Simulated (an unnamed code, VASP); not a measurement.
Two plane-wave programs on Zr5N

```
CELL_PARAMETERS angstrom
0.00000 4.03702 4.03702
4.03702 0.00000 4.03702
4.03702 4.03702 0.00000
ATOMIC_POSITIONS crystal
Zr 0.86761 0.37746 0.37746
Zr 0.75000 0.75000 0.75000
Zr 0.37746 0.37746 0.86761
Zr 0.37746 0.86761 0.37746
Zr 0.37746 0.37746 0.37746
N 0.00000 0.00000 0.00000
```

Change from the starting cell: species swapped into the Be5Au type (F-43m, No. 216).

Alike in both runs: functional PBE; k mesh 8 × 8 × 8; occupations gaussian, width 0.1 eV; no spin polarisation.

The unnamed code relaxed the structure, and its values are those at the end. VASP's run is a single point on that final structure, the one shown.

|  | VASP | unnamed code |
| --- | --- | --- |
| version | VASP 6.6.1 | unnamed code |
| potentials or method | VASP PAW PBE potentials, release 64 (Zr_sv, N) | scalar-relativistic, plane waves, PAW |
| plane-wave cutoff (eV) | 520 | 420 |
| valence electrons in the cell | 65 | 65 |

|  | VASP | unnamed code | unnamed code less VASP |
| --- | --- | --- | --- |
| gap on the k mesh at the Fermi level (eV) | none | none | - |
| pressure (GPa) | 0.0 | 0.0 | -0.05 |

A gap of «none» marks a metal or a gap that the smearing closes. The functional is the same, so the differences come from potentials, cutoffs and numerics.

Time and hardware:

|  | unnamed code | VASP |
| --- | --- | --- |
| wall time | 42 s | not given |
| run on | 1 thread | 1 core |
| processor | Intel Xeon Platinum 8375C (Ice Lake) | AMD EPYC 9R45 (Zen 5) |
| launch command | `dft run input.yaml --threads 1 --pin off --max-ram 2560MiB --backend cpu --events-out ev --progress --plain --runs-dir out` | `mpirun -np 1 vasp_std > vasp.out` |

Each run was timed once on a shared host, so it is rough. The unnamed code's time covers its whole relaxation, of 4 steps. The unnamed code was a development build. These times show the scale of the cost.
